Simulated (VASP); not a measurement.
HfZr3S8:

```
Zr Hf S
1.0
     3.57601    0.00000    0.00000
    -1.78801    3.09692    0.00000
     0.00000    0.00000   23.40909
Zr Hf S
3 1 8
Direct
  0.00000 0.00000 0.00000
  0.00000 0.00000 0.25000
  0.00000 0.00000 0.75000
  0.00000 0.00000 0.50000
  0.66667 0.33333 0.19052
  0.66667 0.33333 0.44052
  0.66667 0.33333 0.69052
  0.66667 0.33333 0.94052
  0.33333 0.66667 0.05948
  0.33333 0.66667 0.30948
  0.33333 0.66667 0.55948
  0.33333 0.66667 0.80948
```

* Program: VASP 6.6.1
* Task: relaxation of cell and atoms
* Functional: PBE
* Potentials or basis: VASP PAW PBE potentials, release 64 (Zr_sv, Hf_pv, S)
* Cutoff: 600 eV
* k mesh: 6 × 6 × 1
* Occupations: gaussian, width 0.1 eV
* Spin: no spin polarisation

At the start: pressure 10.2 GPa; volume 21.60 Å³/atom.

**Question.** Where does the relaxation end?

**Answer.** Over 21 steps the energy falls by 68.5 meV/atom and the volume is 25.88 Å³/atom (+19.8 %); space group P-3m1 (No. 164, to 0.1 Å) before and after.

Step by step:
```tsv
step	energy change (eV)	largest force (eV/Å)	pressure (GPa)	volume (Å³)
1	0.0000	1.2735	10.20	259.25
2	0.5844	1.6106	-9.32	314.38
3	-0.7404	0.3022	-0.13	281.00
4	-0.7412	0.2711	0.11	280.37
5	-0.7410	0.2494	0.27	279.94
6	-0.7490	0.1682	0.26	280.81
7	-0.7629	0.1130	0.22	283.42
8	-0.7644	0.1990	0.21	284.67
9	-0.7718	0.1524	0.03	286.26
10	-0.7869	0.1689	-0.45	291.08
11	-0.7904	0.2547	-1.28	300.78
12	-0.7933	0.1951	-0.92	296.48
13	-0.7970	0.1741	-0.82	296.81
14	-0.8060	0.1316	-0.51	297.80
15	-0.8137	0.1248	0.12	299.75
16	-0.8137	0.1246	0.16	299.87
17	-0.8144	0.1182	0.15	300.33
18	-0.8163	0.0994	0.12	301.68
19	-0.8190	0.0604	0.07	304.40
20	-0.8212	0.0511	-0.02	309.84
21	-0.8215	0.0255	0.03	310.54
```

Final structure:
```
Zr Hf S
1.0
     3.67729    0.00000    0.00000
    -1.83865    3.18463    0.00000
     0.00000    0.00000   26.51752
Zr Hf S
3 1 8
Direct
  0.00000 0.00000 0.00000
  0.00000 0.00000 0.24993
  0.00000 0.00000 0.75007
  0.00000 0.00000 0.50000
  0.66667 0.33333 0.19522
  0.66667 0.33333 0.44623
  0.66667 0.33333 0.69529
  0.66667 0.33333 0.94523
  0.33333 0.66667 0.05477
  0.33333 0.66667 0.30471
  0.33333 0.66667 0.55377
  0.33333 0.66667 0.80478
```

Caveat: the volume moved by over 15 % at a fixed basis, so the end points are rough; this functional lacks dispersion, which binds layers or chains, so the pressure and a relaxed spacing across them are unreliable.

The PBE cell relaxation behind this (12 atoms in its input) took 41 min of wall time on one MPI rank of Intel Xeon Platinum 8124M (Skylake/Cascade Lake). The command was `mpirun -np 1 vasp_std > vasp.out`. The host was shared, so the time is rough.
